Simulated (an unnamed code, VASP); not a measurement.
Te2Pb3Se: VASP beside the unnamed code

```xyz
12
Lattice="13.6718 0.0000 0.0000 0.0000 6.5206 0.0000 0.0000 0.0000 4.5538" Properties=species:S:1:pos:R:3 pbc="T T T"
Te   11.3337    1.6359    3.4165
Te    2.3381    1.6359    3.4165
Te    9.1740    4.8847    1.1396
Te    4.4978    4.8847    1.1396
Pb   11.5238    4.8988    3.4151
Pb    6.8359    5.0765    3.4155
Pb    2.1480    4.8988    3.4151
Pb    0.0000    1.4441    1.1386
Pb    8.9839    1.6218    1.1382
Pb    4.6879    1.6218    1.1382
Se    6.8359    1.5430    3.4165
Se    0.0000    4.9776    1.1396
```

Change from the starting cell: the structure that the rattled cell fell into.

Alike in both runs: functional PBE; k mesh 2 × 4 × 6; occupations gaussian, width 0.02 eV; no spin polarisation.

The unnamed code relaxed the structure, and its values are those at the end. VASP's run is a single point on that final structure, the one shown.

|  | VASP | unnamed code |
| --- | --- | --- |
| version | VASP 6.6.1 | unnamed code |
| potentials or method | VASP PAW PBE potentials, release 64 (Te, Pb_d, Se) | scalar-relativistic, plane waves, PAW |
| plane-wave cutoff (eV) | 520 | 420 |
| valence electrons in the cell | 120 | 180 |

|  | VASP | unnamed code | unnamed code less VASP |
| --- | --- | --- | --- |
| gap on the k mesh at the Fermi level (eV) | 0.71 | 0.71 | -0.004 |
| least direct gap on the mesh (eV) | 0.71 | 0.71 | -0.004 |
| pressure (GPa) | 0.0 | 0.0 | +0.04 |

VASP's potentials hold 120 valence electrons a cell and the unnamed code's 180, so a difference there can come from the potentials and not from the codes.

Neither program's run includes spin-orbit coupling.

Cost of the runs:

|  | VASP | unnamed code |
| --- | --- | --- |
| wall time | not given | 5.2 min |
| run on | 1 core | 4 threads |
| processor | virtual AMD Turin | Arm Neoverse V1 |
| launch command | `mpirun -np 1 vasp_std > vasp.out` | `dft run input.yaml --threads 4 --pin off --max-ram 8192MiB --backend cpu --events-out ev --progress --plain --runs-dir out` |

Each run was timed once on a shared host, so it is rough. The unnamed code's time covers its whole relaxation, of 8 steps. The unnamed code was a development build. These times show the scale of the cost.
